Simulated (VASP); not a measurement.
Set up this calculation in VASP 6.6.1, as the native input.

```yaml
Task: single point
Functional: LDA
Potentials_or_basis: VASP PAW LDA potentials, release 64 (Mg, S)
Cutoff: 600 eV
k_mesh: 6 × 6 × 6
Occupations: gaussian, width 0.02 eV
Spin: no spin polarisation
Dipole_correction: no
Further_INCAR_settings: ALGO = Normal; EDIFF = 1e-06; NBANDS = 11
```

The structure of MgS lies in POSCAR:

```
MgS
1.0
   -0.0209550714      2.5500143482      2.5500143482
    2.5500143482     -0.0209550714      2.5500143482
    2.5500143482      2.5500143482     -0.0209550714
Mg S
1 1
Direct
    0.0000000000      0.0000000000      0.0000000000
    0.5000000000      0.5000000000      0.5000000000
```

This cell differs from its parent crystal: strained cell.

One way to write it, as run:

INCAR

```
SYSTEM = MgS
PREC = Accurate
ENCUT = 600
EDIFF = 1E-6
ISMEAR = 0
SIGMA = 0.02
LREAL = .FALSE.
LASPH = .TRUE.
NELM = 120
ALGO = Normal
ISIF = 2
LWAVE = .FALSE.
LCHARG = .FALSE.
NBANDS = 11
GGA_COMPAT = .FALSE.
```

KPOINTS

```
regular mesh
0
G
  6 6 6
  0 0 0
```

Potentials or basis: VASP PAW LDA potentials, release 64 (Mg, S).

Command:

```sh
$ cat potpaw_LDA.64/Mg/POTCAR potpaw_LDA.64/S/POTCAR > POTCAR
$ mpirun -np 1 vasp_std > vasp.out
```

Results of the run:

| Quantity | Value |
| --- | --- |
| Pressure | -0.1 GPa |
| Band gap on the k mesh | 2.58 eV (least direct gap 3.80 eV) |

Caveat: the cell differs from its parent crystal (strained cell).

It used 18 s of CPU time on 1 thread of Intel Xeon 8481C, with other jobs on the host.
